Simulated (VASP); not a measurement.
# Ti (Im-3m) in VASP: a series of runs

Ti is run at these levels: revpbe exchange, lda correlation, RPBE, LDA; tasks: single point, elastic constants.

Everything below comes from runs of VASP 6.6.1. Logs are shortened: lines on timing, memory, paths and dates and some standing lists are left out, and cuts for length are marked.

## (1) The cell of the first run

The structure is cubic, space group Im-3m (No. 229). The conventional cell has a = 3.145 Å, b = 3.145 Å, c = 3.145 Å, α = 90.00°, β = 90.00°, γ = 90.00°. Within 3.6 Å of Ti (site symmetry m-3m) lie 14 Ti at 2.72 to 3.15 Å.

This isn't the form of Ti at room conditions, which is hcp.

## (2) Single point, revpbe exchange, lda correlation, collinear spin (15.55 Å³/atom)

Contents of POSCAR:

```
Ti
1.0
   -1.5725439971      1.5725439971      1.5725439971
    1.5725439971     -1.5725439971      1.5725439971
    1.5725439971      1.5725439971     -1.5725439971
Ti
1
Direct
    0.0000000000      0.0000000000      0.0000000000
```

Contents of INCAR.step1:

```
ALGO = Normal
EDIFF = 1E-6
ENCUT = 400
GGA = LIBXC
GGA_COMPAT = F
ISIF = 2
ISMEAR = -5
ISPIN = 2
LASPH = T
LCHARG = T
LIBXC1 = GGA_X_PBE_R
LIBXC2 = LDA_C_PW
LMAXMIX = 4
LORBIT = 11
LREAL = F
LWAVE = F
MAGMOM = 1
NBANDS = 16
NEDOS = 2001
NELM = 200
PREC = Accurate
SIGMA = 0.05
```

Contents of KPOINTS.step1:

```
k-points
0
Gamma
  11 11 11
```

Contents of INCAR.step2:

```
ALGO = Normal
EDIFF = 1E-6
ENCUT = 400
GGA = LIBXC
GGA_COMPAT = F
ICHARG = 11
ISIF = 2
ISMEAR = -5
ISPIN = 2
LASPH = T
LCHARG = F
LIBXC1 = GGA_X_PBE_R
LIBXC2 = LDA_C_PW
LMAXMIX = 4
LORBIT = 11
LREAL = F
LWAVE = F
MAGMOM = 1
NEDOS = 2001
NELM = 200
PREC = Accurate
SIGMA = 0.05
```

Contents of KPOINTS.step2:

```
k-points
0
Gamma
  17 17 17
```

Potentials or basis: VASP PAW PBE potentials, release 64 (Ti_sv).

The run is started by

```bash
cat potpaw_PBE.64/Ti_sv/POTCAR > POTCAR
cp INCAR.step1 INCAR
cp KPOINTS.step1 KPOINTS
mpirun -np 1 vasp_std > vasp.out
cp INCAR.step2 INCAR
cp KPOINTS.step2 KPOINTS
mpirun -np 1 vasp_std > vasp.out
```

OUTCAR:

```text
EDIFF = 1E-6
   ENCUT = 400
   GGA = LIBXC
   ICHARG = 11
   ISIF = 2
   ISMEAR = -5
   ISPIN = 2
   LASPH = T
   LORBIT = 11
   LREAL = F
   NELM = 200
   PREC = Accurate

 ion  position               nearest neighbor table
   1  0.000  0.000  0.000-

  LATTYP: Found a body centered cubic cell.
 ALAT       =     3.1450879942

  Lattice vectors:

 A1 = (  -1.5725439971,   1.5725439971,   1.5725439971)
 A2 = (   1.5725439971,  -1.5725439971,   1.5725439971)
 A3 = (   1.5725439971,   1.5725439971,  -1.5725439971)

Analysis of symmetry for initial positions (statically):
=====================================================================
 Subroutine PRICEL returns:
 Original cell was already a primitive cell.

 Routine SETGRP: Setting up the symmetry group for a
 body centered cubic supercell.

 Subroutine GETGRP returns: Found 48 space group operations
 (whereof 48 operations were pure point group operations)
 out of a pool of 48 trial point group operations.

The static configuration has the point symmetry O_h .

Analysis of symmetry for dynamics (positions and initial velocities):
=====================================================================
 Subroutine PRICEL returns:
 Original cell was already a primitive cell.

 Routine SETGRP: Setting up the symmetry group for a
 body centered cubic supercell.

 Subroutine GETGRP returns: Found 48 space group operations
 (whereof 48 operations were pure point group operations)
 out of a pool of 48 trial point group operations.

The dynamic configuration has the point symmetry O_h .

Analysis of structural, dynamic, and magnetic symmetry:
=====================================================================
 Subroutine PRICEL returns:
 Original cell was already a primitive cell.

 Routine SETGRP: Setting up the symmetry group for a
 body centered cubic supercell.

 Subroutine GETGRP returns: Found 48 space group operations
 (whereof 48 operations were pure point group operations)
 out of a pool of 48 trial point group operations.

The overall configuration has the point symmetry O_h .

 Subroutine INISYM returns: Found 48 space group operations
 (whereof 48 operations are pure point group operations),
 and found     1 'primitive' translations

----------------------------------------------------------------------------------------

                                     Primitive cell

  volume of cell :      15.5549

  direct lattice vectors                    reciprocal lattice vectors
    -1.572543997  1.572543997  1.572543997     0.000000000  0.317956128  0.317956128
     1.572543997 -1.572543997  1.572543997     0.317956128  0.000000000  0.317956128
     1.572543997  1.572543997 -1.572543997     0.317956128  0.317956128  0.000000000

  length of vectors
     2.723726100  2.723726100  2.723726100     0.449657868  0.449657868  0.449657868

  position of ions in fractional coordinates (direct lattice)
     0.000000000  0.000000000  0.000000000

  ion indices of the primitive-cell ions
   primitive index   ion index
                 1           1

----------------------------------------------------------------------------------------

 KPOINTS: k-points

Automatic generation of k-mesh.
 Grid dimensions read from file:
 generate k-points for:   17   17   17

 Generating k-lattice:

  Cartesian coordinates                     Fractional coordinates (reciprocal lattice)
     0.000000000  0.018703302  0.018703302     0.058823529  0.000000000  0.000000000
     0.018703302  0.000000000  0.018703302     0.000000000  0.058823529  0.000000000
     0.018703302  0.018703302  0.000000000     0.000000000  0.000000000  0.058823529

  Length of vectors
     0.026450463  0.026450463  0.026450463

  Shift w.r.t. Gamma in fractional coordinates (k-lattice)
     0.000000000  0.000000000  0.000000000

 TETIRR: Found   5734 inequivalent tetrahedra from    29478

 Subroutine IBZKPT returns following result:
 ===========================================

 Found    165 irreducible k-points:

 Following reciprocal coordinates:
            Coordinates               Weight
  0.000000  0.000000  0.000000      1.000000
  0.058824  0.000000  0.000000     12.000000
  0.117647  0.000000  0.000000     12.000000
  0.176471  0.000000  0.000000     12.000000
  0.235294  0.000000  0.000000     12.000000
  0.294118  0.000000  0.000000     12.000000
[... 16 lines left out ...]
  0.411765  0.117647  0.000000     48.000000
  0.176471  0.176471  0.000000     24.000000
 [... further k-points ...]
   k-points           NKPTS =    165   k-points in BZ     NKDIM =    165   number of bands    NBANDS=     11
   number of dos      NEDOS =   2001   number of ions     NIONS =      1
   total plane-waves  NPLWV =   5832
   dimension x,y,z NGX =    18 NGY =   18 NGZ =   18
   dimension x,y,z NGXF=    36 NGYF=   36 NGZF=   36
   ions per type =               1
   NGX,Y,Z   is equivalent  to a cutoff of  10.99, 10.99, 10.99 a.u.
[... 24 lines left out ...]
   EMIN   =  10.00;   EMAX   =-10.00  energy-range for DOS
   EFERMI =   0.00;   METHOD = LEGACY
   ISMEAR =    -5;   SIGMA  =   0.05  broadening in eV -4-tet -1-fermi 0-gaus
   EFERMI_NEDOS =   21; number of points for ismear=-14 and -15
   IALGO  =     38    algorithm
   IMIX   =      4    mixing-type and parameters
     AMIX     =   0.40;   BMIX     =  1.00
     AMIX_MAG =   1.60;   BMIX_MAG =  1.00
  volume/ion in A,a.u.               =      15.55       104.97
  Fermi-wavevector in a.u.,A,eV,Ry     =   1.501455  2.837339 30.672544  2.254368
  Thomas-Fermi vector in A             =   2.612824
   LORBIT       =     11    0 simple, 1 ext, 2 COOP (PROOUT), +10 PAW based schemes
   GGA     = LIBXC    functional components
   LHFCALC =     F    Hartree Fock is set to
   AEXX    =    0.0000 exact exchange contribution
   IVDW    =     0    specifies the selected vdW correction
   LEPSILON=     F    determine dielectric tensor
   LRPA    =     F    only Hartree local field effects (RPA)
 spin polarized calculation
 Fermi weights with tetrahedron method with Bloechl corrections
  energy-cutoff  :      400.00
  volume of cell :       15.55
 maximum number of plane-waves:       321
 NGX is ok and might be reduce to    18

 number of electron      11.9999989 magnetization       0.0002244

 Free energy of the ion-electron system (eV)
  ---------------------------------------------------
  ext. energy  EPLUGINS =         0.00000000
  ---------------------------------------------------
  free energy    TOTEN  =        -5.90556804 eV

  energy without entropy =       -5.90556804  energy(sigma->0) =       -5.90556804

 E-fermi :   9.4322     XC(G=0): -11.7861

 val. band max:        9.5073416013   @ k =  -0.3529   0.3529   0.1176
 cond. band min:       9.4011602003   @ k =   0.1765   0.1176   0.0588
 fundamental gap:     -0.1061814010
 Fermi energy:         9.4322396795

 spin component 1

 k-point     1 :       0.0000    0.0000    0.0000
  band No.  band energies     occupation
      1     -47.0624      1.00000
      2     -22.7781      1.00000
      3     -22.7781      1.00000
      4     -22.7781      1.00000
      5       3.4702      1.00000
      6      10.4419      0.00000
      7      10.4419      0.00000
      8      10.4419      0.00000
      9      12.4031      0.00000
     10      12.4031      0.00000
     11      27.7972      0.00000
[... 309 lines left out ...]
 k-point    24 :       0.1765    0.1765    0.0000
  band No.  band energies     occupation
      1     -46.9244      1.00000
      2     -23.3754      1.00000
      3     -22.9712      1.00000
      4     -22.8390      1.00000
      5       6.3155      1.00000
      6       9.3166      0.86756
      7       9.5429      0.03243
      8      11.9001      0.00000
      9      12.7450      0.00000
     10      13.0009      0.00000
     11      24.1906      0.00000

 [... further k-points ...]

 spin component 2

 k-point     1 :       0.0000    0.0000    0.0000
  band No.  band energies     occupation
      1     -47.0623      1.00000
      2     -22.7779      1.00000
      3     -22.7779      1.00000
      4     -22.7779      1.00000
      5       3.4704      1.00000
      6      10.4420      0.00000
      7      10.4420      0.00000
      8      10.4420      0.00000
      9      12.4032      0.00000
     10      12.4032      0.00000
     11      27.7974      0.00000
[... 309 lines left out ...]
 k-point    24 :       0.1765    0.1765    0.0000
  band No.  band energies     occupation
      1     -46.9243      1.00000
      2     -23.3752      1.00000
      3     -22.9710      1.00000
      4     -22.8389      1.00000
      5       6.3157      1.00000
      6       9.3168      0.86719
      7       9.5431      0.03213
      8      11.9002      0.00000
      9      12.7451      0.00000
     10      13.0010      0.00000
     11      24.2097      0.00000

 [... further k-points ...]

------------------------ aborting loop because EDIFF is reached ----------------------------------------

  FORCE on cell =-STRESS in cart. coord.  units (eV):
  Direction    XX          YY          ZZ          XY          YZ          ZX
  --------------------------------------------------------------------------------------
  -------------------------------------------------------------------------------------
  Total        1.8942385      1.8942385      1.8942385     -0.0000000      0.0000000      0.0000000
  in kB      195.1087888    195.1087888    195.1087888     -0.0000000      0.0000000      0.0000000
  external PRESSURE =     195.1087888 kB  Pullay stress =       0.0000000 kB

 VOLUME and BASIS-vectors are now :
 -----------------------------------------------------------------------------
  energy-cutoff  :      400.00
  volume of cell :       15.55
      direct lattice vectors                 reciprocal lattice vectors
    -1.572543997  1.572543997  1.572543997     0.000000000  0.317956128  0.317956128
     1.572543997 -1.572543997  1.572543997     0.317956128  0.000000000  0.317956128
     1.572543997  1.572543997 -1.572543997     0.317956128  0.317956128  0.000000000

 POSITION                                       TOTAL-FORCE (eV/Angst)
 -----------------------------------------------------------------------------------
      0.00000      0.00000      0.00000         0.000000      0.000000      0.000000
 -----------------------------------------------------------------------------------
    total drift:                               -0.000000      0.000000      0.000000

  FREE ENERGIE OF THE ION-ELECTRON SYSTEM (eV)
  ---------------------------------------------------
  free  energy   TOTEN  =        -5.9055680387 eV

  energy  without entropy=       -5.9055680387  energy(sigma->0) =       -5.90556804

 total charge

# of ion       s       p       d       tot
------------------------------------------
    1        2.261   6.119   2.074  10.454

 magnetization (x)

# of ion       s       p       d       tot
------------------------------------------
    1        0.000   0.000   0.000   0.000
```

It took 50 s on 1 thread of Intel Xeon Platinum 8488C (Sapphire Rapids), shared host; peak memory 0.17 GiB.

Results:

* Net moment: 0.00 μB per cell
* Valence electrons inside the program's atomic spheres: Ti 10.45

Caveat: the PAW data sets were made with another functional, which shifts forces and pressure a little; tetrahedron occupations give inexact forces and stress in metals.

## (3) Single point, RPBE

This run uses another cell than the first one, of 17.68 Å³/atom.

Contents of POSCAR:

```
Ti
1.0
   -1.6410000000      1.6410000000      1.6410000000
    1.6410000000     -1.6410000000      1.6410000000
    1.6410000000      1.6410000000     -1.6410000000
Ti
1
Direct
    0.0000000000      0.0000000000      0.0000000000
```

Contents of INCAR.step1:

```
SYSTEM = Ti
ALGO     = Normal         ! electronic algorithm
EDIFF    = 1E-6           ! SCF threshold, eV
ENCUT    = 320            ! plane-wave cutoff, eV
GGA      = RP             ! functional
GGA_COMPAT= .False.      
ISMEAR   = 1              ! smearing method
LASPH    = .True.         ! aspherical terms in the spheres
LCHARG   = .True.         ! write CHGCAR
LMAXMIX  = 4              ! l up to which the mixer works
LREAL    = .False.        ! projectors in reciprocal space
LWAVE    = .False.        ! write WAVECAR
NBANDS   = 20             ! bands
NELM     = 120            ! most SCF steps
PREC     = Accurate       ! precision mode
SIGMA    = 0.1            ! smearing width, eV
```

Contents of KPOINTS.step1:

```
k-points
0
Gamma
  13 13 13
```

Contents of INCAR.step2:

```
SYSTEM = Ti
ALGO     = Normal         ! electronic algorithm
EDIFF    = 1E-6           ! SCF threshold, eV
EMAX     = 16.0244      
EMIN     = -8.9756      
ENCUT    = 320            ! plane-wave cutoff, eV
GGA      = RP             ! functional
GGA_COMPAT= .False.      
ICHARG   = 11             ! starting density
ISMEAR   = -5             ! smearing method
LASPH    = .True.         ! aspherical terms in the spheres
LCHARG   = .False.        ! write CHGCAR
LMAXMIX  = 4              ! l up to which the mixer works
LORBIT   = 11             ! projections on sites
LREAL    = .False.        ! projectors in reciprocal space
LWAVE    = .False.        ! write WAVECAR
NBANDS   = 20             ! bands
NEDOS    = 2001           ! points of the DOS
NELM     = 120            ! most SCF steps
PREC     = Accurate       ! precision mode
```

Contents of KPOINTS.step2:

```
Automatic mesh
0
Gamma
  16 16 16
  0 0 0
```

Potentials or basis: VASP PAW PBE potentials, release 64 (Ti_sv).

The run is started by

```bash
cat potpaw_PBE.64/Ti_sv/POTCAR > POTCAR
cp INCAR.step1 INCAR
cp KPOINTS.step1 KPOINTS
mpirun -np 1 vasp_std > vasp.out
cp INCAR.step2 INCAR
cp KPOINTS.step2 KPOINTS
mpirun -np 1 vasp_std > vasp.out
```

Wall time 38 s (1 thread of Intel Xeon Platinum 8259CL at 2.50GHz (Skylake/Cascade Lake), shared host); peak memory 0.14 GiB.

It converged, with:

| Quantity | Value |
| --- | --- |
| Valence electrons inside the program's atomic spheres | Ti 10.22 |
| Density of states at the Fermi level | 2.14 states/eV/atom |

Levels at points of the mesh, in eV from the Fermi level:
```tsv
k point	band 3	band 4	band 5	band 6	band 7	band 8	band 9	band 10
(0.00, 0.00, 0.00)	-32.51	-32.51	-5.85	0.98	0.98	0.98	2.70	2.70
(0.50, 0.00, 0.00)	-32.71	-32.52	-2.39	-0.37	1.05	2.69	3.02	4.17
(0.50, 0.50, 0.50)	-32.95	-32.95	-2.05	-2.05	3.83	3.83	3.83	8.23
```

Caveat: the cutoff is under 1.25 times the usual one of these potentials, so pressure, stress and relaxed cells hold a basis-set (Pulay) error; the PAW data sets were made with another functional, which shifts forces and pressure a little; tetrahedron occupations give inexact forces and stress in metals.

## (4) Single point, RPBE

This run uses another cell than the first one, of 17.68 Å³/atom.

POSCAR is that of step 3.

INCAR.step1: that of step 3 with these lines changed.

```diff
@@ -3,3 +3,3 @@
 EDIFF    = 1E-6           ! SCF threshold, eV
-ENCUT    = 320            ! plane-wave cutoff, eV
+ENCUT    = 550            ! plane-wave cutoff, eV
 GGA      = RP             ! functional
```

KPOINTS.step1 is that of step 3.

INCAR.step2: that of step 3 with these lines changed.

```diff
@@ -3,5 +3,5 @@
 EDIFF    = 1E-6           ! SCF threshold, eV
-EMAX     = 16.0244      
-EMIN     = -8.9756      
-ENCUT    = 320            ! plane-wave cutoff, eV
+EMAX     = 16.0069      
+EMIN     = -8.9931      
+ENCUT    = 550            ! plane-wave cutoff, eV
 GGA      = RP             ! functional
@@ -17,3 +17,3 @@
 NBANDS   = 20             ! bands
-NEDOS    = 2001           ! points of the DOS
+NEDOS    = 4001           ! points of the DOS
 NELM     = 120            ! most SCF steps
```

Contents of KPOINTS.step2:

```
Automatic mesh
0
Gamma
  28 28 28
  0 0 0
```

The run is started by

```bash
cat potpaw_PBE.64/Ti_sv/POTCAR > POTCAR
cp INCAR.step1 INCAR
cp KPOINTS.step1 KPOINTS
mpirun -np 1 vasp_std > vasp.out
cp INCAR.step2 INCAR
cp KPOINTS.step2 KPOINTS
mpirun -np 1 vasp_std > vasp.out
```

Wall time 2.6 min (1 thread of Intel Xeon Platinum 8259CL at 2.50GHz (Skylake/Cascade Lake), shared host); peak memory 0.38 GiB.

The run converged. Its results:

- Valence electrons inside the program's atomic spheres: Ti 10.23
- Density of states at the Fermi level: 2.21 states/eV/atom

Levels at points of the mesh, in eV from the Fermi level:
| k point | band 2 | band 3 | band 4 | band 5 | band 6 | band 7 | band 8 | band 9 | band 10 | band 11 |
| --- | --- | --- | --- | --- | --- | --- | --- | --- | --- | --- |
| (0.00, 0.00, 0.00) | -32.52 | -32.52 | -32.52 | -5.93 | 0.99 | 0.99 | 0.99 | 2.70 | 2.70 | 17.25 |
| (0.50, 0.00, 0.00) | -33.15 | -32.72 | -32.52 | -2.41 | -0.37 | 1.05 | 2.68 | 3.03 | 4.17 | 8.58 |

Caveat: the PAW data sets were made with another functional, which shifts forces and pressure a little; tetrahedron occupations give inexact forces and stress in metals.

## (5) Elastic constants, LDA

This run uses another cell than the first one, of 17.68 Å³/atom.

Contents of INCAR:

```
  PREC = Accurate
  ENCUT = 600
  EDIFF = 1E-8
  ISMEAR = -1
  SIGMA = 0.05
  LREAL = False
  LASPH = True
  NELM = 60
  ALGO = Fast
  ISIF = 3
  LWAVE = False
  LCHARG = False
  NBANDS = 12
  IBRION = 6
  NFREE = 2
  POTIM = 0.015
  NSW = 1
```

Contents of KPOINTS:

```
regular mesh
0
Gamma
  8 8 8
```

POSCAR is that of step 4.

Potentials or basis: VASP PAW LDA potentials, release 64 (Ti_sv).

The run is started by

```bash
cat potpaw_LDA.64/Ti_sv/POTCAR > POTCAR
mpirun -np 1 vasp_std > vasp.out
```

Run time: 6.4 min. Hardware: 1 thread of Intel Xeon Platinum 8488C (Sapphire Rapids), shared host; peak memory 0.2 GiB.

It converged, with:

* Elastic constants C11, C12, C44: 68, 89, 45 GPa
* Voigt bulk modulus: 82 GPa

Elastic tensor in Voigt notation (GPa, in the Cartesian axes of the cell as first typed):
```
68 89 89  0  0  0
89 68 89  0  0  0
89 89 68  0  0  0
 0  0  0 45  0  0
 0  0  0  0 45  0
 0  0  0  0  0 45
```

Clamped-ion elastic tensor (GPa):
```
68 89 89  0  0  0
89 68 89  0  0  0
89 89 68  0  0  0
 0  0  0 45  0  0
 0  0  0  0 45  0
 0  0  0  0  0 45
```

On the elastic constants: the cell is under a tension of 10.9 GPa (a pressure of −10.9 GPa), the mean of the first three numbers on OUTCAR's first "in kB" line. That line isn't among those quoted here. With IBRION = 6, VASP's tables follow a convention in which the nine constants of the upper-left block (C11, C12, …, C33) lack the cell's pressure, while stability, moduli and sound speeds follow from the slopes of stress against strain, which include it. So 10.9 GPa was taken from those nine, and the others, such as C44, are unchanged. That makes C11 68 GPa in place of 79, and the Voigt bulk modulus 82 GPa in place of 93.

Caveat: the cell is under stress, which shifts elastic constants; the elastic tensor has a negative eigenvalue, so either the cell is unstable as it stands or the mesh is too thin.

## (6) Summary

```tsv
task	level	potentials or basis	spin	cell	k mesh	cutoff (eV)	smearing	dipole correction	k mesh for the DOS	occupations for the DOS	tolerance level	purpose	gap on the mesh (eV)
single point	revpbe exchange, lda correlation	VASP PAW PBE potentials, release 64 (Ti_sv)	collinear	a = 2.724 Å, angles 109.5°, 1 atom	11 × 11 × 11	400	tetrahedron 0.05 eV	no	17 × 17 × 17	tetrahedron	-	-	-
single point	RPBE	VASP PAW PBE potentials, release 64 (Ti_sv)	off	a = 2.842 Å, angles 109.5°, 1 atom	16 × 16 × 16	320	tetrahedron 0.1 eV	-	-	-	screening	density of states	none
single point	RPBE	VASP PAW PBE potentials, release 64 (Ti_sv)	off	a = 2.842 Å, angles 109.5°, 1 atom	28 × 28 × 28	550	tetrahedron 0.1 eV	-	-	-	screening	density of states	none
elastic constants	LDA	VASP PAW LDA potentials, release 64 (Ti_sv)	off	a = 2.842 Å, angles 109.5°, 1 atom	8 × 8 × 8	600	fermi-dirac 0.05 eV	no	-	-	-	-	-
```

Caveats: the PAW data sets were made with another functional, which shifts forces and pressure a little (at least some runs); tetrahedron occupations give inexact forces and stress in metals (at least some runs); the cutoff is under 1.25 times the usual one of these potentials, so pressure, stress and relaxed cells hold a basis-set (Pulay) error (at least some runs); the cell is under stress, which shifts elastic constants (at least some runs); the elastic tensor has a negative eigenvalue, so either the cell is unstable as it stands or the mesh is too thin (at least some runs).

Absolute energies hang on the potentials; compare differences alone.
